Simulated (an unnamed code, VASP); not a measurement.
# One calculation of GaN, two programs

The input INCAR:

```
SYSTEM = GaN
PREC = Accurate ; ENCUT = 600
EDIFF = 1E-6 ; ISMEAR = 0
SIGMA = 0.05 ; LREAL = .FALSE.
LASPH = .TRUE. ; NELM = 120
ALGO = Normal ; ISIF = 2
LWAVE = .FALSE. ; LCHARG = .FALSE.
GGA = CA ; NBANDS = 26
GGA_COMPAT = .FALSE.
```

Contents of KPOINTS:

```
Automatic mesh
0
G
  12 12 4
  0 0 0
```

File POSCAR:

```
GaN
1.0
    3.1517543002      0.0000019146     -0.0000054152
   -1.5758754921      2.7295027041     -0.0000111080
   -0.0000088284     -0.0000260081      5.1382092998
Ga N
2 2
Direct
    0.3333324782      0.6666650782      0.9992945777
    0.6666656708      0.3333325914      0.4992944067
    0.3333342143      0.6666681137      0.3757055609
    0.6666676367      0.3333342167      0.8757054546
```

Input for the unnamed code:

```yaml
crystal:
  lattice:
    - [3.1517543002, 1.9146e-06, -5.4152e-06]
    - [-1.5758754921, 2.7295027041, -1.1108e-05]
    - [-8.8284e-06, -2.60081e-05, 5.1382092998]
  atoms:
    - { symbol: Ga, position: [0.3333324782, 0.6666650782, 0.9992945777] }
    - { symbol: Ga, position: [0.6666656708, 0.3333325914, 0.4992944067] }
    - { symbol: "N", position: [0.3333342143, 0.6666681137, 0.3757055609] }
    - { symbol: "N", position: [0.6666676367, 0.3333342167, 0.8757054546] }
basis:
  ecutwfc: 420
  xc_grid: 3
kpoints:
  mp_grid: { grid: [12, 12, 4] }
hamiltonian:
  xc: lda
scf:
  occupations: { method: gaussian, width: 0.05 }
output:
  forces: true
  eigenvalues: true
  stress: true
```

Alike in both runs: task single point; functional LDA; k mesh 12 × 12 × 4; occupations gaussian, width 0.05 eV; no spin polarisation.

```csv
,VASP,unnamed code
version,VASP 6.6.1,unnamed code
potentials or method,"VASP PAW LDA potentials, release 64 (Ga_d, N)","scalar-relativistic, plane waves, PAW"
plane-wave cutoff (eV),600,420
valence electrons in the cell,36,36
```

```csv
,VASP,unnamed code,unnamed code less VASP
gap on the k mesh at the Fermi level (eV),2.15,2.13,-0.017
pressure (GPa),1.0,0.0,-0.99
```

LDA's correlation is that of Perdew and Zunger in VASP and of Perdew and Wang (1992) in the unnamed code. The unnamed code's warnings: near symmetry operations not taken, structure snapped to symmetry, symmetry narrowed by lattice.

Time and hardware:

- unnamed code: 9.8 s of wall time on 1 thread of an Intel Xeon 6975P-C (Granite Rapids), started by `dft run input.yaml --threads 1 --pin off --max-ram 2560MiB --backend cpu --events-out ev --progress --plain --runs-dir out`.

Each time is that of a single run on a shared host, so it is rough. A time includes anything else that the run computed. The unnamed code was a development build. These times show the scale of the cost.
